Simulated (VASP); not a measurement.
# HfN (F-43m) in VASP: a series of runs

The runs below take HfN through single point, elastic constants, with PBEsol.

Program: VASP 6.6.1. These are calculated values, not measurements. Logs are shortened: lines on timing, memory, paths and dates and some standing lists are left out, and cuts for length are marked.

**1. The cell of the first run**

The structure is cubic, space group F-43m (No. 216). The conventional cell has a = 4.910 Å, b = 4.910 Å, c = 4.910 Å, α = 90.00°, β = 90.00°, γ = 90.00°. Hf (site symmetry -43m) has 4 N at 2.13 Å within 2.8 Å. Within 2.8 Å of N (site symmetry -43m) lie 4 Hf at 2.13 Å.

**2. Single point, PBEsol**

File POSCAR:

```
HfN
1.0
    0.0000000000      2.4548220000      2.4548220000
    2.4548220000      0.0000000000      2.4548220000
    2.4548220000      2.4548220000      0.0000000000
Hf N
1 1
Direct
    0.0000000000      0.0000000000      0.0000000000
    0.2500000000      0.2500000000      0.2500000000
```

File INCAR.step1:

```
PREC = Accurate ; ENCUT = 520
EDIFF = 1E-6 ; ISMEAR = -1
SIGMA = 0.05 ; LREAL = False
LASPH = True ; NELM = 80
ALGO = Normal ; ISIF = 2
LWAVE = False ; LCHARG = True
LMAXMIX = 4 ; GGA = PS
NBANDS = 14
```

File KPOINTS.step1:

```
Automatic mesh
0
Gamma
  8 8 8
```

File INCAR.step2:

```
PREC = Accurate ; ENCUT = 520
EDIFF = 1E-6 ; ISMEAR = -5
SIGMA = 0.05 ; LREAL = False
LASPH = True ; NELM = 80
ALGO = Normal ; ISIF = 2
LWAVE = False ; LCHARG = False
LMAXMIX = 4 ; GGA = PS
LORBIT = 11 ; NBANDS = 14
NEDOS = 2001 ; ICHARG = 11
```

File KPOINTS.step2:

```
Automatic mesh
0
Gamma
  12 12 12
```

Potentials or basis: VASP PAW PBE potentials, release 64 (Hf_pv, N).

Started as:

```
$ cat potpaw_PBE.64/Hf_pv/POTCAR potpaw_PBE.64/N/POTCAR > POTCAR
$ cp INCAR.step1 INCAR
$ cp KPOINTS.step1 KPOINTS
$ mpirun -np 1 vasp_std > vasp.out
$ cp INCAR.step2 INCAR
$ cp KPOINTS.step2 KPOINTS
$ mpirun -np 1 vasp_std > vasp.out
```

OUTCAR:

```text
PREC = Accurate
   ENCUT = 520
   EDIFF = 1E-6
   ISMEAR = -5
   LREAL = False
   LASPH = True
   NELM = 80
   ISIF = 2
   GGA = PS
   LORBIT = 11
   ICHARG = 11

 ion  position               nearest neighbor table
   1  0.000  0.000  0.000-   2 2.13   2 2.13   2 2.13   2 2.13
   2  0.250  0.250  0.250-   1 2.13   1 2.13   1 2.13   1 2.13

  LATTYP: Found a face centered cubic cell.
 ALAT       =     4.9096440000

  Lattice vectors:

 A1 = (   0.0000000000,   2.4548220000,   2.4548220000)
 A2 = (   2.4548220000,   0.0000000000,   2.4548220000)
 A3 = (   2.4548220000,   2.4548220000,   0.0000000000)

Analysis of symmetry for initial positions (statically):
=====================================================================
 Subroutine PRICEL returns:
 Original cell was already a primitive cell.

 Routine SETGRP: Setting up the symmetry group for a
 face centered cubic supercell.

 Subroutine GETGRP returns: Found 24 space group operations
 (whereof 24 operations were pure point group operations)
 out of a pool of 48 trial point group operations.

The static configuration has the point symmetry T_d .

Analysis of symmetry for dynamics (positions and initial velocities):
=====================================================================
 Subroutine PRICEL returns:
 Original cell was already a primitive cell.

 Routine SETGRP: Setting up the symmetry group for a
 face centered cubic supercell.

 Subroutine GETGRP returns: Found 24 space group operations
 (whereof 24 operations were pure point group operations)
 out of a pool of 48 trial point group operations.

The dynamic configuration has the point symmetry T_d .

 Subroutine INISYM returns: Found 24 space group operations
 (whereof 24 operations are pure point group operations),
 and found     1 'primitive' translations

----------------------------------------------------------------------------------------

                                     Primitive cell

  volume of cell :      29.5863

  direct lattice vectors                    reciprocal lattice vectors
     0.000000000  2.454822000  2.454822000    -0.203680756  0.203680756  0.203680756
     2.454822000  0.000000000  2.454822000     0.203680756 -0.203680756  0.203680756
     2.454822000  2.454822000  0.000000000     0.203680756  0.203680756 -0.203680756

  length of vectors
     3.471642566  3.471642566  3.471642566     0.352785417  0.352785417  0.352785417

  position of ions in fractional coordinates (direct lattice)
     0.000000000  0.000000000  0.000000000
     0.250000000  0.250000000  0.250000000

  ion indices of the primitive-cell ions
   primitive index   ion index
                 1           1
                 2           2

----------------------------------------------------------------------------------------

 KPOINTS: Automatic mesh

Automatic generation of k-mesh.
 Grid dimensions read from file:
 generate k-points for:   12   12   12

 Generating k-lattice:

  Cartesian coordinates                     Fractional coordinates (reciprocal lattice)
    -0.016973396  0.016973396  0.016973396     0.083333333  0.000000000  0.000000000
     0.016973396 -0.016973396  0.016973396     0.000000000  0.083333333  0.000000000
     0.016973396  0.016973396 -0.016973396     0.000000000  0.000000000  0.083333333

  Length of vectors
     0.029398785  0.029398785  0.029398785

  Shift w.r.t. Gamma in fractional coordinates (k-lattice)
     0.000000000  0.000000000  0.000000000

 TETIRR: Found    247 inequivalent tetrahedra from    10368

 Subroutine IBZKPT returns following result:
 ===========================================

 Found     72 irreducible k-points:

 Following reciprocal coordinates:
            Coordinates               Weight
  0.000000  0.000000  0.000000      1.000000
  0.083333  0.000000  0.000000      8.000000
  0.166667  0.000000  0.000000      8.000000
  0.250000  0.000000  0.000000      8.000000
  0.333333  0.000000  0.000000      8.000000
  0.416667  0.000000  0.000000      8.000000
[... 16 lines left out ...]
  0.500000  0.166667  0.000000     24.000000
 -0.416667  0.166667  0.000000     24.000000
 [... further k-points ...]
   k-points           NKPTS =     72   k-points in BZ     NKDIM =     72   number of bands    NBANDS=     14
   number of dos      NEDOS =   2001   number of ions     NIONS =      2
   total plane-waves  NPLWV =  21952
   dimension x,y,z NGX =    28 NGY =   28 NGZ =   28
   dimension x,y,z NGXF=    56 NGYF=   56 NGZF=   56
   ions per type =               1   1
   NGX,Y,Z   is equivalent  to a cutoff of  13.41, 13.41, 13.41 a.u.
   NGXF,Y,Z  is equivalent  to a cutoff of  26.82, 26.82, 26.82 a.u.
 SYSTEM =  unknown system
   PREC   = accura    normal or accurate (medium, high low for compatibility)
   ISTART =      0    job   : 0-new  1-cont  2-samecut
   ICHARG =     11    charge: 1-file 2-atom 10-const
   ISPIN  =      1    spin polarized calculation?
   LNONCOLLINEAR =      F non collinear calculations
   LSORBIT =      F    spin-orbit coupling
   LASPH  =      T    aspherical Exc in radial PAW
   ENCUT  =  520.0 eV  38.22 Ry    6.18 a.u.   6.45  6.45  6.45*2*pi/ulx,y,z
   NELM   =     80;   NELMIN=  2; NELMDL=  0     # of ELM steps
   EDIFF  = 0.1E-05   stopping-criterion for ELM
   LREAL  =      F    real-space projection
   EDIFFG = 0.1E-04   stopping-criterion for IOM
   NSW    =      0    number of steps for IOM
   IBRION =     -1    ionic relax: 0-MD 1-quasi-New 2-CG
   NFREE  =      0    steps in history (QN), initial steepest desc. (CG)
   ISIF   =      2    stress and relaxation
   ISYM   =      2    0-nonsym 1-usesym 2-fastsym
   POTIM  = 0.5000    time-step for ionic-motion
   TEBEG  =    0.0;   TEEND  =   0.0 temperature during run
   PSTRESS=    0.0 pullay stress
   NELECT =      15.0000    total number of electrons
   NUPDOWN=      -1.0000    fix difference up-down
   EMIN   =  10.00;   EMAX   =-10.00  energy-range for DOS
   EFERMI =   0.00;   METHOD = LEGACY
   ISMEAR =    -5;   SIGMA  =   0.05  broadening in eV -4-tet -1-fermi 0-gaus
   EFERMI_NEDOS =   21; number of points for ismear=-14 and -15
   IALGO  =     38    algorithm
   IMIX   =      4    mixing-type and parameters
     AMIX     =   0.40;   BMIX     =  1.00
     AMIX_MAG =   1.60;   BMIX_MAG =  1.00
  volume/ion in A,a.u.               =      14.79        99.83
  Fermi-wavevector in a.u.,A,eV,Ry     =   1.305395  2.466839 23.185087  1.704056
  Thomas-Fermi vector in A             =   2.436267
   LORBIT       =     11    0 simple, 1 ext, 2 COOP (PROOUT), +10 PAW based schemes
   GGA     = PS    functional components
   LHFCALC =     F    Hartree Fock is set to
   AEXX    =    0.0000 exact exchange contribution
   IVDW    =     0    specifies the selected vdW correction
   LEPSILON=     F    determine dielectric tensor
   LRPA    =     F    only Hartree local field effects (RPA)
 non-spin polarized calculation
 Fermi weights with tetrahedron method with Bloechl corrections
  energy-cutoff  :      520.00
  volume of cell :       29.59
 maximum number of plane-waves:       821
 NGX is ok and might be reduce to    28

 number of electron      15.0000001 magnetization

 Free energy of the ion-electron system (eV)
  ---------------------------------------------------
  ext. energy  EPLUGINS =         0.00000000
  ---------------------------------------------------
  free energy    TOTEN  =       -22.25145513 eV

  energy without entropy =      -22.25145513  energy(sigma->0) =      -22.25145513

 E-fermi :   5.6266     XC(G=0): -11.3953

 val. band max:        5.5106365107   @ k =  -0.4167   0.2500   0.0833
 cond. band min:       5.6283730649   @ k =   0.4167   0.2500   0.0833
 fundamental gap:      0.1177365543
 Fermi energy:         5.6266196030

 k-point     1 :       0.0000    0.0000    0.0000
  band No.  band energies     occupation
      1     -25.4474      2.00000
      2     -25.4474      2.00000
      3     -25.4474      2.00000
      4     -10.4955      2.00000
      5       0.1526      2.00000
      6       0.1526      2.00000
      7       0.1526      2.00000
      8       4.8713      2.00000
      9       7.8090      0.00000
     10       7.8090      0.00000
     11      12.1913      0.00000
     12      12.1913      0.00000
     13      12.1913      0.00000
     14      17.9204      0.00000

 k-point     2 :       0.0833    0.0000    0.0000
  band No.  band energies     occupation
      1     -25.4808      2.00000
      2     -25.4516      2.00000
      3     -25.4516      2.00000
      4     -10.4120      2.00000
      5      -0.0067      2.00000
      6       0.2036      2.00000
      7       0.2036      2.00000
      8       5.2524      1.83032
      9       7.6906      0.00000
     10       7.6906      0.00000
     11      12.0014      0.00000
     12      12.3593      0.00000
     13      12.3593      0.00000
     14      17.6769      0.00000
[... 343 lines left out ...]
      1     -25.8786      2.00000
      2     -25.5787      2.00000
      3     -25.5348      2.00000
      4      -9.2800      2.00000
      5      -0.2183      2.00000
      6       0.6959      2.00000
      7       1.0358      2.00000
      8       6.0645     -0.03928
      9       7.7124      0.00000
     10       8.4351      0.00000
     11      10.9956      0.00000
     12      11.1913      0.00000
     13      12.0395      0.00000
     14      15.1127      0.00000

 k-point    24 :      -0.4167    0.1667    0.0000
  band No.  band energies     occupation
      1     -25.8824      2.00000
      2     -25.5930      2.00000
      3     -25.5263      2.00000
      4      -9.2651      2.00000
      5       0.0167      2.00000
      6       0.5271      2.00000
      7       0.9961      2.00000
      8       6.1301     -0.13259
      9       7.8100      0.00000
     10       8.0919      0.00000
     11      11.1090      0.00000
     12      11.5031      0.00000
     13      11.7003      0.00000
     14      15.2004      0.00000

 [... further k-points ...]

------------------------ aborting loop because EDIFF is reached ----------------------------------------

  FORCE on cell =-STRESS in cart. coord.  units (eV):
  Direction    XX          YY          ZZ          XY          YZ          ZX
  --------------------------------------------------------------------------------------
  -------------------------------------------------------------------------------------
  Total       -1.1360398     -1.1360398     -1.1360398      0.0000000      0.0000000      0.0000000
  in kB      -61.5196866    -61.5196866    -61.5196866      0.0000000      0.0000000      0.0000000
  external PRESSURE =     -61.5196866 kB  Pullay stress =       0.0000000 kB

 VOLUME and BASIS-vectors are now :
 -----------------------------------------------------------------------------
  energy-cutoff  :      520.00
  volume of cell :       29.59
      direct lattice vectors                 reciprocal lattice vectors
     0.000000000  2.454822000  2.454822000    -0.203680756  0.203680756  0.203680756
     2.454822000  0.000000000  2.454822000     0.203680756 -0.203680756  0.203680756
     2.454822000  2.454822000  0.000000000     0.203680756  0.203680756 -0.203680756

 POSITION                                       TOTAL-FORCE (eV/Angst)
 -----------------------------------------------------------------------------------
      0.00000      0.00000      0.00000         0.000000      0.000000      0.000000
      1.22741      1.22741      1.22741        -0.000000     -0.000000     -0.000000
 -----------------------------------------------------------------------------------
    total drift:                               -0.000000     -0.000000     -0.000000

  FREE ENERGIE OF THE ION-ELECTRON SYSTEM (eV)
  ---------------------------------------------------
  free  energy   TOTEN  =       -22.2514551332 eV

  energy  without entropy=      -22.2514551332  energy(sigma->0) =      -22.25145513

 total charge

# of ion       s       p       d       tot
------------------------------------------
    1        0.323   6.580   1.670   8.573
    2        1.247   2.489   0.000   3.736
--------------------------------------------------
tot          1.570   9.069   1.670  12.309
```

Run time: 60 s. Hardware: 1 thread of Intel Xeon 8259CL, shared host; peak memory 0.17 GiB.

What came out:

| Quantity | Value |
| --- | --- |
| Valence electrons inside the program's atomic spheres | Hf 8.57; N 3.74 |

Levels at points of the mesh, in eV from the Fermi level:
| k point | band 4 | band 5 | band 6 | band 7 | band 8 | band 9 | band 10 | band 11 |
| --- | --- | --- | --- | --- | --- | --- | --- | --- |
| (0.00, 0.00, 0.00) | -16.12 | -5.47 | -5.47 | -5.47 | -0.76 | 2.18 | 2.18 | 6.56 |
| (0.50, 0.00, 0.00) | -15.02 | -5.75 | -4.89 | -4.89 | 1.52 | 2.68 | 2.68 | 4.15 |
| (0.50, 0.50, 0.00) | -14.65 | -6.95 | -3.62 | -3.62 | -1.16 | 2.12 | 3.98 | 4.63 |

Caveat: the PAW data sets were made with another functional, which shifts forces and pressure a little; spin-orbit coupling is left out, which moves the levels of the heavy elements; tetrahedron occupations give inexact forces and stress in metals.

**3. Elastic constants, PBEsol**

File INCAR:

```
SYSTEM = HfN
PREC     = Accurate       ! precision mode
ENCUT    = 600            ! plane-wave cutoff, eV
EDIFF    = 1E-8           ! SCF threshold, eV
ISMEAR   = -1             ! smearing method
SIGMA    = 0.05           ! smearing width, eV
LREAL    = .FALSE.        ! projectors in reciprocal space
LASPH    = .TRUE.         ! aspherical terms in the spheres
NELM     = 60             ! most SCF steps
ALGO     = Normal         ! electronic algorithm
ISIF     = 3              ! what is computed and relaxed
LWAVE    = .FALSE.        ! write WAVECAR
LCHARG   = .FALSE.        ! write CHGCAR
GGA      = PS             ! functional
IBRION   = 6              ! ionic algorithm
NFREE    = 2            
POTIM    = 0.015          ! step
NSW      = 1              ! ionic steps
```

File KPOINTS:

```
Automatic mesh
0
G
  8 8 8
  0 0 0
```

POSCAR is that of step 2.

Potentials or basis: VASP PAW PBE potentials, release 64 (Hf_pv, N).

Started as:

```
$ cat potpaw_PBE.64/Hf_pv/POTCAR potpaw_PBE.64/N/POTCAR > POTCAR
$ mpirun -np 1 vasp_std > vasp.out
```

It took 14 min on 1 thread of Intel Xeon 8259CL, shared host; peak memory 0.27 GiB.

It converged, with:

```
Elastic constants C11, C12, C44 : 294, 126, 99 GPa
Voigt bulk modulus              : 182 GPa
Highest phonon frequency at Γ   : 486 cm⁻¹
```

Phonon frequencies in cm⁻¹ (negative: imaginary):
```csv
q point,frequencies
"(0.000, 0.000, 0.000)",0 0 0 486 486 486
```

Elastic tensor in Voigt notation (GPa, in the Cartesian axes of the cell as first typed):
```
294 126 126   0   0   0
126 294 126   0   0   0
126 126 294   0   0   0
  0   0   0  99   0   0
  0   0   0   0  99   0
  0   0   0   0   0  99
```

Clamped-ion elastic tensor (GPa):
```
294 126 126   0   0   0
126 294 126   0   0   0
126 126 294   0   0   0
  0   0   0 137   0   0
  0   0   0   0 137   0
  0   0   0   0   0 137
```

On the elastic constants: the cell is under a tension of 6.2 GPa (a pressure of −6.2 GPa), the mean of the first three numbers on OUTCAR's first "in kB" line. That line isn't among those quoted here. By convention, VASP's IBRION = 6 tables give the curvature of the energy in logarithmic strain, while the moduli and stability follow from the slopes of stress against strain. In a stressed cell the two differ by the pressure in the nine constants of the upper-left block (C11, C12, …, C33). So 6.2 GPa was taken from those nine, and the others, such as C44, are unchanged. That makes C11 294 GPa in place of 300, and the Voigt bulk modulus 182 GPa in place of 188.

Caveat: the cell is under stress, which shifts elastic constants; the PAW data sets were made with another functional, which shifts forces and pressure a little; spin-orbit coupling is left out, which moves the levels of the heavy elements.
